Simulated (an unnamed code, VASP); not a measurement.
**SnHSeS in VASP and in the unnamed code**

Contents of INCAR:

```
PREC = Accurate
ENCUT = 400
EDIFF = 1E-6
ISMEAR = 0
SIGMA = 0.05
LREAL = False
LASPH = True
NELM = 200
ALGO = Normal
ISIF = 2
LWAVE = False
LCHARG = True
ISPIN = 2
MAGMOM = 0 0 0 1
LORBIT = 11
LDIPOL = True
IDIPOL = 3
DIPOL = 0.5 0.5 0.308
GGA = PE
IVDW = 12
LELF = True
LVHAR = True
LVACPOTAV = True
NBANDS = 26
GGA_COMPAT = False
NELMDL = -8
```

Contents of KPOINTS:

```
regular mesh
0
Gamma
  9 9 1
```

File POSCAR:

```
SnHSeS
1.0
    3.6702597540      0.0000000000      0.0000000000
   -1.8351298770      3.1785381854      0.0000000000
    0.0000000000      0.0000000000     20.3330043968
Sn S Se H
1 1 1 1
Direct
    0.0000000000      0.0000000000      0.2826327887
    0.3333333333      0.6666666667      0.3606453947
    0.3333333333      0.6666666667      0.1967244939
    1.1111111111     -0.1111111111      0.3906458801
```

Input for the unnamed code:

```yaml
crystal:
  lattice:
    - [3.670259754, 0.0, 0.0]
    - [-1.835129877, 3.1785381854, 0.0]
    - [0.0, 0.0, 20.3330043968]
  atoms:
    - { symbol: Sn, position: [0.0, 0.0, 0.2826327887] }
    - { symbol: S, position: [0.3333333333, 0.6666666667, 0.3606453947] }
    - { symbol: Se, position: [0.3333333333, 0.6666666667, 0.1967244939] }
    - { symbol: H, position: [1.1111111111, -0.1111111111, 0.3906458801], spin: 1.0 }
basis:
  ecutwfc: 420
kpoints:
  mp_grid: { grid: [9, 9, 1] }
hamiltonian:
  xc: pbe
  dispersion: d3bj
scf:
  occupations: { method: gaussian, width: 0.05 }
output:
  forces: true
  eigenvalues: true
  populations: true
magnetization:
  spin_polarized: true
efield:
  axis: 3
  dipole_correction: true
  ramp_width: 0.04
```

Alike in both runs: task single point; functional PBE; dispersion D3(BJ); k mesh 9 × 9 × 1; occupations gaussian, width 0.05 eV; collinear spin.

|  | VASP | unnamed code |
| --- | --- | --- |
| version | VASP 6.6.1 | unnamed code |
| potentials or method | VASP PAW PBE potentials, release 64 (Sn_d, S, Se, H) | scalar-relativistic, plane waves, PAW |
| plane-wave cutoff (eV) | 400 | 420 |
| valence electrons in the cell | 27 | 37 |

The unnamed code gave:

| Property | Result |
| --- | --- |
| gap on the k mesh at the Fermi level (eV) | none |
| rms of the force components (eV/Å) | 1.647 |
| net moment per atom (μB) | 0.00 |
| work function, face that differs most (eV) | 4.60 |

Problem. Estimate VASP's values.

Solution. gap on the k mesh at the Fermi level (eV): none; rms of the force components (eV/Å): 1.661; net moment per atom (μB): 0.00; work function, face that differs most (eV): 4.59.

Atom by atom the forces differ by 0.018 eV/Å (rms over components). A gap of «none» marks a metal or a gap that the smearing closes. VASP's potentials hold 27 valence electrons a cell and the unnamed code's 37, so a difference there can come from the potentials and not from the codes. The unnamed code's warnings: filled band counts differ across k points, seeded moment not kept.

Run times:

|  | VASP | unnamed code |
| --- | --- | --- |
| wall time | not given | 39 s |
| run on | 1 core | 1 thread |
| processor | virtual AMD Turin | Arm Neoverse V2 |
| launch command | `mpirun -np 1 vasp_std > vasp.out` | `dft run input.yaml --threads 1 --pin off --max-ram 3072MiB --backend cpu --events-out ev --progress --plain --runs-dir out` |

Each run was timed once on a host shared with other jobs, which can slow it. A run may also have computed things that aren't shown. The unnamed code was a development build.
